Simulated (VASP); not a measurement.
# Os (Fm-3m) in VASP: notebook

Os is run at these levels: LDA; tasks: single point.

Program: VASP 6.6.1. These are calculated values, not measurements. Logs are shortened: lines on timing, memory, paths and dates and some standing lists are left out, and cuts for length are marked.

## 1. The cell of the first run

It takes space group Fm-3m (No. 225, cubic). Conventional cell: a = 3.803 Å, b = 3.803 Å, c = 3.803 Å, α = 90.00°, β = 90.00°, γ = 90.00°. Within 3.5 Å of Os (site symmetry m-3m) lie 12 Os at 2.69 Å.

This isn't the form of Os at room conditions, which is hcp.

## 2. Single point, LDA

Contents of INCAR:

```
SYSTEM = Os
PREC     = Accurate       ! precision mode
ENCUT    = 600            ! plane-wave cutoff, eV
EDIFF    = 1E-6           ! SCF threshold, eV
ISMEAR   = -1             ! smearing method
SIGMA    = 0.1            ! smearing width, eV
LREAL    = .False.        ! projectors in reciprocal space
LASPH    = .True.         ! aspherical terms in the spheres
NELM     = 120            ! most SCF steps
ALGO     = Normal         ! electronic algorithm
ISIF     = 2              ! what is computed and relaxed
LWAVE    = .False.        ! write WAVECAR
LCHARG   = .False.        ! write CHGCAR
NBANDS   = 10             ! bands
GGA_COMPAT= .False.
```

Contents of KPOINTS:

```
Automatic mesh
0
Gamma
  20 20 20
  0 0 0
```

Contents of POSCAR:

```
Os
1.0
    0.0000000000      1.9015631584      1.9015631584
    1.9015631584      0.0000000000      1.9015631584
    1.9015631584      1.9015631584      0.0000000000
Os
1
Direct
    0.0000000000      0.0000000000      0.0000000000
```

Potentials or basis: VASP PAW LDA potentials, release 64 (Os).

Command:

```sh
$ cat potpaw_LDA.64/Os/POTCAR > POTCAR
$ mpirun -np 1 vasp_std > vasp.out
```

OUTCAR:

```text
SYSTEM = Os
   PREC = Accurate
   ENCUT = 600
   EDIFF = 1E-6
   ISMEAR = -1
   LREAL = .False.
   LASPH = .True.
   NELM = 120
   ISIF = 2

 ion  position               nearest neighbor table
   1  0.000  0.000  0.000-

  LATTYP: Found a face centered cubic cell.
 ALAT       =     3.8031263168

  Lattice vectors:

 A1 = (   0.0000000000,   1.9015631584,   1.9015631584)
 A2 = (   1.9015631584,   0.0000000000,   1.9015631584)
 A3 = (   1.9015631584,   1.9015631584,   0.0000000000)

Analysis of symmetry for initial positions (statically):
=====================================================================
 Subroutine PRICEL returns:
 Original cell was already a primitive cell.

 Routine SETGRP: Setting up the symmetry group for a
 face centered cubic supercell.

 Subroutine GETGRP returns: Found 48 space group operations
 (whereof 48 operations were pure point group operations)
 out of a pool of 48 trial point group operations.

The static configuration has the point symmetry O_h .

Analysis of symmetry for dynamics (positions and initial velocities):
=====================================================================
 Subroutine PRICEL returns:
 Original cell was already a primitive cell.

 Routine SETGRP: Setting up the symmetry group for a
 face centered cubic supercell.

 Subroutine GETGRP returns: Found 48 space group operations
 (whereof 48 operations were pure point group operations)
 out of a pool of 48 trial point group operations.

The dynamic configuration has the point symmetry O_h .

 Subroutine INISYM returns: Found 48 space group operations
 (whereof 48 operations are pure point group operations),
 and found     1 'primitive' translations

----------------------------------------------------------------------------------------

                                     Primitive cell

  volume of cell :      13.7519

  direct lattice vectors                    reciprocal lattice vectors
     0.000000000  1.901563158  1.901563158    -0.262941569  0.262941569  0.262941569
     1.901563158  0.000000000  1.901563158     0.262941569 -0.262941569  0.262941569
     1.901563158  1.901563158  0.000000000     0.262941569  0.262941569 -0.262941569

  length of vectors
     2.689216408  2.689216408  2.689216408     0.455428157  0.455428157  0.455428157

  position of ions in fractional coordinates (direct lattice)
     0.000000000  0.000000000  0.000000000

  ion indices of the primitive-cell ions
   primitive index   ion index
                 1           1

----------------------------------------------------------------------------------------

 KPOINTS: Automatic mesh

Automatic generation of k-mesh.
 Grid dimensions read from file:
 generate k-points for:   20   20   20

 Generating k-lattice:

  Cartesian coordinates                     Fractional coordinates (reciprocal lattice)
    -0.013147078  0.013147078  0.013147078     0.050000000  0.000000000  0.000000000
     0.013147078 -0.013147078  0.013147078     0.000000000  0.050000000  0.000000000
     0.013147078  0.013147078 -0.013147078     0.000000000  0.000000000  0.050000000

  Length of vectors
     0.022771408  0.022771408  0.022771408

  Shift w.r.t. Gamma in fractional coordinates (k-lattice)
     0.000000000  0.000000000  0.000000000

 Subroutine IBZKPT returns following result:
 ===========================================

 Found    256 irreducible k-points:

 Following reciprocal coordinates:
            Coordinates               Weight
  0.000000  0.000000  0.000000      1.000000
  0.050000  0.000000  0.000000      8.000000
  0.100000  0.000000  0.000000      8.000000
  0.150000  0.000000  0.000000      8.000000
  0.200000  0.000000  0.000000      8.000000
  0.250000  0.000000  0.000000      8.000000
[... 16 lines left out ...]
 -0.400000  0.050000  0.000000     24.000000
 -0.350000  0.050000  0.000000     24.000000
 [... further k-points ...]
   k-points           NKPTS =    256   k-points in BZ     NKDIM =    256   number of bands    NBANDS=     10
   number of dos      NEDOS =    301   number of ions     NIONS =      1
   total plane-waves  NPLWV =  13824
   dimension x,y,z NGX =    24 NGY =   24 NGZ =   24
   dimension x,y,z NGXF=    48 NGYF=   48 NGZF=   48
   ions per type =               1
   NGX,Y,Z   is equivalent  to a cutoff of  14.84, 14.84, 14.84 a.u.
   NGXF,Y,Z  is equivalent  to a cutoff of  29.67, 29.67, 29.67 a.u.
 SYSTEM =  Os
   PREC   = accura    normal or accurate (medium, high low for compatibility)
   ISTART =      0    job   : 0-new  1-cont  2-samecut
   ICHARG =      2    charge: 1-file 2-atom 10-const
   ISPIN  =      1    spin polarized calculation?
   LNONCOLLINEAR =      F non collinear calculations
   LSORBIT =      F    spin-orbit coupling
   LASPH  =      T    aspherical Exc in radial PAW
   ENCUT  =  600.0 eV  44.10 Ry    6.64 a.u.   5.37  5.37  5.37*2*pi/ulx,y,z
   NELM   =    120;   NELMIN=  2; NELMDL= -5     # of ELM steps
   EDIFF  = 0.1E-05   stopping-criterion for ELM
   LREAL  =      F    real-space projection
   EDIFFG = 0.1E-04   stopping-criterion for IOM
   NSW    =      0    number of steps for IOM
   IBRION =     -1    ionic relax: 0-MD 1-quasi-New 2-CG
   NFREE  =      0    steps in history (QN), initial steepest desc. (CG)
   ISIF   =      2    stress and relaxation
   ISYM   =      2    0-nonsym 1-usesym 2-fastsym
   POTIM  = 0.5000    time-step for ionic-motion
   TEBEG  =    0.0;   TEEND  =   0.0 temperature during run
   PSTRESS=    0.0 pullay stress
   NELECT =       8.0000    total number of electrons
   NUPDOWN=      -1.0000    fix difference up-down
   EMIN   =  10.00;   EMAX   =-10.00  energy-range for DOS
   EFERMI =   0.00;   METHOD = LEGACY
   ISMEAR =    -1;   SIGMA  =   0.10  broadening in eV -4-tet -1-fermi 0-gaus
   EFERMI_NEDOS =   21; number of points for ismear=-14 and -15
   IALGO  =     38    algorithm
   IMIX   =      4    mixing-type and parameters
     AMIX     =   0.40;   BMIX     =  1.00
     AMIX_MAG =   1.60;   BMIX_MAG =  1.00
  volume/ion in A,a.u.               =      13.75        92.80
  Fermi-wavevector in a.u.,A,eV,Ry     =   1.366629  2.582555 25.411271  1.867676
  Thomas-Fermi vector in A             =   2.492753
   LORBIT       =      0    0 simple, 1 ext, 2 COOP (PROOUT), +10 PAW based schemes
   GGA     = CA    functional components
   LHFCALC =     F    Hartree Fock is set to
   AEXX    =    0.0000 exact exchange contribution
   IVDW    =     0    specifies the selected vdW correction
   LEPSILON=     F    determine dielectric tensor
   LRPA    =     F    only Hartree local field effects (RPA)
 non-spin polarized calculation
  energy-cutoff  :      600.00
  volume of cell :       13.75
 maximum number of plane-waves:       477
 NGX is ok and might be reduce to    24

 number of electron       8.0000000 magnetization

 Free energy of the ion-electron system (eV)
  ---------------------------------------------------
  ext. energy  EPLUGINS =         0.00000000
  ---------------------------------------------------
  free energy    TOTEN  =       -12.52404120 eV

  energy without entropy =      -12.49607569  energy(sigma->0) =      -12.51005844

 E-fermi :   9.5557     XC(G=0): -14.2753

 val. band max:        9.5398750624   @ k =   0.0500   0.0000   0.0000
 cond. band min:       9.5565506783   @ k =  -0.3500   0.4500   0.1500
 fundamental gap:      0.0166756159
 Fermi energy:         9.5557081424

 k-point     1 :       0.0000    0.0000    0.0000
  band No.  band energies     occupation
      1      -1.3685      2.00000
      2       6.4369      2.00000
      3       6.4369      2.00000
      4       6.4369      2.00000
      5       9.5816      0.87128
      6       9.5816      0.87128
      7      23.8494      0.00000
      8      29.7267      0.00000
      9      29.7267      0.00000
     10      29.7267      0.00000

 k-point     2 :       0.0500    0.0000    0.0000
  band No.  band energies     occupation
      1      -1.2482      2.00000
      2       6.3631      2.00000
      3       6.4925      2.00000
      4       6.4925      2.00000
      5       9.5399      1.07900
      6       9.5399      1.07900
      7      24.0757      0.00000
      8      29.0957      0.00000
      9      29.9408      0.00000
     10      29.9408      0.00000

 k-point     3 :       0.1000    0.0000    0.0000
  band No.  band energies     occupation
      1      -0.8982      2.00000
      2       6.1686      2.00000
      3       6.6424      2.00000
      4       6.6424      2.00000
      5       9.4409      1.51839
      6       9.4409      1.51838
      7      24.7080      0.00000
      8      27.8434      0.00000
      9      30.5681      0.00000
     10      30.5681      0.00000

 k-point     4 :       0.1500    0.0000    0.0000
  band No.  band energies     occupation
      1      -0.3553      2.00000
      2       5.9277      2.00000
      3       6.8290      2.00000
      4       6.8290      2.00000
      5       9.3648      1.74183
      6       9.3648      1.74183
      7      25.4949      0.00000
      8      26.6629      0.00000
      9      31.5666      0.00000
     10      31.5666      0.00000

 k-point     5 :       0.2000    0.0000    0.0000
  band No.  band energies     occupation
      1       0.3059      2.00000
      2       5.7536      2.00000
      3       6.9512      2.00000
      4       6.9512      2.00000
      5       9.4371      1.53206
      6       9.4371      1.53206
      7      24.9689      0.00000
      8      26.9239      0.00000
      9      32.8725      0.00000
     10      32.8725      0.00000

 k-point     6 :       0.2500    0.0000    0.0000
  band No.  band energies     occupation
      1       0.9557      2.00000
      2       5.7985      2.00000
      3       6.9273      2.00000
      4       6.9273      2.00000
      5       9.7525      0.24531
      6       9.7525      0.24531
      7      23.8337      0.00000
      8      27.3695      0.00000
      9      34.3632      0.00000
     10      34.3655      0.00000
[... 183 lines left out ...]
 k-point    21 :       0.5000    0.0500    0.0000
  band No.  band energies     occupation
      1       1.8059      2.00000
      2       6.1668      2.00000
      3       6.3784      2.00000
      4       9.0177      1.99083
      5      12.0739      0.00000
      6      12.4387      0.00000
      7      18.7765      0.00000
      8      23.6416      0.00000
      9      30.0359      0.00000
     10      30.0946      0.00000

 k-point    22 :      -0.4500    0.0500    0.0000
  band No.  band energies     occupation
      1       1.8102      2.00000
      2       6.1949      2.00000
      3       6.3769      2.00000
      4       8.9137      1.99675
      5      11.8653      0.00000
      6      12.5028      0.00000
      7      18.9457      0.00000
      8      23.7067      0.00000
      9      29.9139      0.00000
     10      30.4367      0.00000

 k-point    23 :      -0.4000    0.0500    0.0000
  band No.  band energies     occupation
      1       1.8246      2.00000
      2       6.3013      2.00000
      3       6.4531      2.00000
      4       8.1855      2.00000
      5      11.3895      0.00000
      6      12.1962      0.00000
      7      19.9240      0.00000
      8      24.1716      0.00000
      9      30.3598      0.00000
     10      31.4553      0.00000

 k-point    24 :      -0.3500    0.0500    0.0000
  band No.  band energies     occupation
      1       1.8012      2.00000
      2       6.4694      2.00000
      3       6.5980      2.00000
      4       7.1943      2.00000
      5      10.7508      0.00001
      6      11.6644      0.00000
      7      21.2141      0.00000
      8      25.0909      0.00000
      9      31.3149      0.00000
     10      32.9951      0.00000

 [... further k-points ...]
[... 5 lines left out ...]
  --------------------------------------------------------------------------------------
  -------------------------------------------------------------------------------------
  Total        0.1127240      0.1127240      0.1127240      0.0000000      0.0000000      0.0000000
  in kB       13.1330275     13.1330275     13.1330275      0.0000000      0.0000000      0.0000000
  external PRESSURE =      13.1330275 kB  Pullay stress =       0.0000000 kB

 VOLUME and BASIS-vectors are now :
 -----------------------------------------------------------------------------
  energy-cutoff  :      600.00
  volume of cell :       13.75
      direct lattice vectors                 reciprocal lattice vectors
     0.000000000  1.901563158  1.901563158    -0.262941569  0.262941569  0.262941569
     1.901563158  0.000000000  1.901563158     0.262941569 -0.262941569  0.262941569
     1.901563158  1.901563158  0.000000000     0.262941569  0.262941569 -0.262941569

 POSITION                                       TOTAL-FORCE (eV/Angst)
 -----------------------------------------------------------------------------------
      0.00000      0.00000      0.00000         0.000000      0.000000      0.000000
 -----------------------------------------------------------------------------------
    total drift:                               -0.000000      0.000000     -0.000000

  FREE ENERGIE OF THE ION-ELECTRON SYSTEM (eV)
  ---------------------------------------------------
  free  energy   TOTEN  =       -12.5240411969 eV

  energy  without entropy=      -12.4960756869  energy(sigma->0) =      -12.51005844
```

Run time: 24 s. Hardware: 1 thread of Intel Xeon (Emerald Rapids), shared host; peak memory 0.17 GiB.

Results:

| Quantity | Value |
| --- | --- |
| Free energy | -12.5240 eV |
| Pressure | 1.3 GPa |
| Band gap on the k mesh | zero (bands 4 and 5 overlap by 4.12 eV) |

Caveat: spin-orbit coupling is left out, which moves the levels of the heavy elements.

## 3. Single point, LDA

Contents of INCAR:

```
SYSTEM = Os
ALGO = Normal ; EDIFF = 1E-6
ENCUT = 600 ; GGA = CA
GGA_COMPAT = .False. ; ISIF = 2
ISMEAR = -1 ; LASPH = .True.
LCHARG = .True. ; LELF = .True.
LREAL = .False. ; LVHAR = .True.
LWAVE = .False. ; NBANDS = 10
NELM = 120 ; PREC = Accurate
SIGMA = 0.1
```

Contents of KPOINTS:

```
k-points
0
Gamma
  20 20 20
  0 0 0
```

POSCAR is that of step 2.

Potentials or basis: VASP PAW LDA potentials, release 64 (Os).

Command:

```sh
$ cat potpaw_LDA.64/Os/POTCAR > POTCAR
$ mpirun -np 1 vasp_std > vasp.out
```

It used 34 s of CPU time on 1 thread of Intel Xeon 8481C, with other jobs on the host.

It converged, with:

```
Free energy            : -12.5240 eV
Pressure               : 1.3 GPa
Band gap on the k mesh : zero (bands 4 and 5 overlap by 4.12 eV)
```

Levels at points of the mesh, in eV from the Fermi level:
```tsv
k point	band 1	band 2	band 3	band 4	band 5	band 6	band 7	band 8	band 9
(0.00, 0.00, 0.00)	-10.92	-3.12	-3.12	-3.12	0.03	0.03	14.29	20.17	20.17
(0.50, 0.00, 0.00)	-7.85	-3.28	-3.28	-0.13	2.51	2.51	9.24	13.83	20.56
(0.50, 0.50, 0.00)	-7.78	-7.07	2.48	2.49	3.22	3.22	12.44	12.44	12.60
```

Caveat: spin-orbit coupling is left out, which moves the levels of the heavy elements.

## 4. Single point, LDA

This run uses another cell than the first one, of 13.61 Å³/atom.

Contents of INCAR:

```
PREC = Accurate ; ENCUT = 600
EDIFF = 1E-6 ; ISMEAR = -1
SIGMA = 0.1 ; LREAL = False
LASPH = True ; NELM = 120
ALGO = Normal ; ISIF = 2
LWAVE = False ; LCHARG = False
GGA = CA ; NBANDS = 10
GGA_COMPAT = False
```

Contents of KPOINTS:

```
regular mesh
0
Gamma
  20 20 20
```

Contents of POSCAR:

```
Os
1.0
    0.0000000000      1.8952033679      1.8952033679
    1.8952033679      0.0000000000      1.8952033679
    1.8952033679      1.8952033679      0.0000000000
Os
1
Direct
    0.0000000000      0.0000000000      0.0000000000
```

Command:

```sh
$ cat potpaw_LDA.64/Os/POTCAR > POTCAR
$ mpirun -np 1 vasp_std > vasp.out
```

Run time: 44 s. Hardware: 1 thread of Intel Xeon 8481C, shared host; peak memory 0.17 GiB.

The run converged. Its results:

```yaml
Free_energy: -12.5209 eV
Pressure: 6.0 GPa
Band_gap_on_the_k_mesh: zero (bands 4 and 5 overlap by 4.17 eV)
```

Levels at points of the mesh, in eV from the Fermi level:
```tsv
k point	band 1	band 2	band 3	band 4	band 5	band 6	band 7	band 8	band 9
(0.00, 0.00, 0.00)	-11.01	-3.17	-3.17	-3.17	0.03	0.03	14.28	20.22	20.22
(0.50, 0.00, 0.00)	-7.95	-3.33	-3.33	-0.13	2.55	2.55	9.38	13.83	20.67
(0.50, 0.50, 0.00)	-7.89	-7.17	2.52	2.52	3.27	3.27	12.51	12.51	12.78
```

Caveat: the cell stands under pressure; spin-orbit coupling is left out, which moves the levels of the heavy elements.

The gap in the log of VASP goes by the Fermi energy; the results here count the filled bands.